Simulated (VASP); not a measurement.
**CdSb2O4: single point with PBE**

CdSb2O4:

```
CELL_PARAMETERS angstrom
3.38208 0.00000 0.00000
-1.69104 2.92896 0.00000
0.00000 0.00000 12.03659
ATOMIC_POSITIONS crystal
Cd 0.00000 0.00000 0.50000
Sb 0.00000 0.00000 0.23958
Sb 0.00000 0.00000 0.76042
O 0.33333 0.66667 0.38462
O 0.66667 0.33333 0.61538
O 0.66667 0.33333 0.84855
O 0.33333 0.66667 0.15145
```

The cell was generated, and may not be a known phase.

| Quantity | Value |
| --- | --- |
| Program | VASP 6.6.1 |
| Task | single point |
| Functional | PBE |
| Potentials or basis | VASP PAW PBE potentials, release 64 (Cd, Sb, O) |
| Cutoff | 600 eV |
| k mesh | 4 × 4 × 1 |
| Occupations | gaussian, width 0.15 eV |
| Spin | no spin polarisation |

```yaml
Pressure: 0.0 GPa
Largest_force: 0.089 eV/Å
Band_gap_on_the_k_mesh: 0.44 eV (least direct gap 1.17 eV)
```

Forces in eV/Å, atoms in the order of the input:
```
Cd   0.000  0.000  0.000
Sb   0.000  0.000 -0.029
Sb   0.000  0.000  0.029
O    0.000  0.000 -0.089
O    0.000  0.000  0.089
O    0.000  0.000 -0.047
O    0.000  0.000  0.047
```

Stress tensor (GPa, compression positive):
```
 0.06  0.00  0.00
 0.00  0.06  0.00
 0.00  0.00 -0.13
```

Levels at points of the mesh, in eV from the valence-band top:
```csv
k point,band 20,band 21,band 22,band 23,band 24,band 25,band 26,band 27
"(0.00, 0.00, 0.00)",-1.36,-1.36,-0.79,-0.79,0.44,1.63,4.87,5.28
"(0.50, 0.00, 0.00)",-1.32,-1.03,-0.85,-0.20,0.97,1.40,4.12,4.37
```

Run time: 44 s on 1 thread of Intel(R) Xeon(R) Processor (Emerald Rapids), on a shared host, peak memory 0.26 GiB.

Caveat: the k points lie up to 0.54 Å⁻¹ apart; semilocal functionals underestimate gaps, and a narrow one can read as zero; spin-orbit coupling is left out, which moves the levels of the heavy elements. A k mesh can miss the band edges.
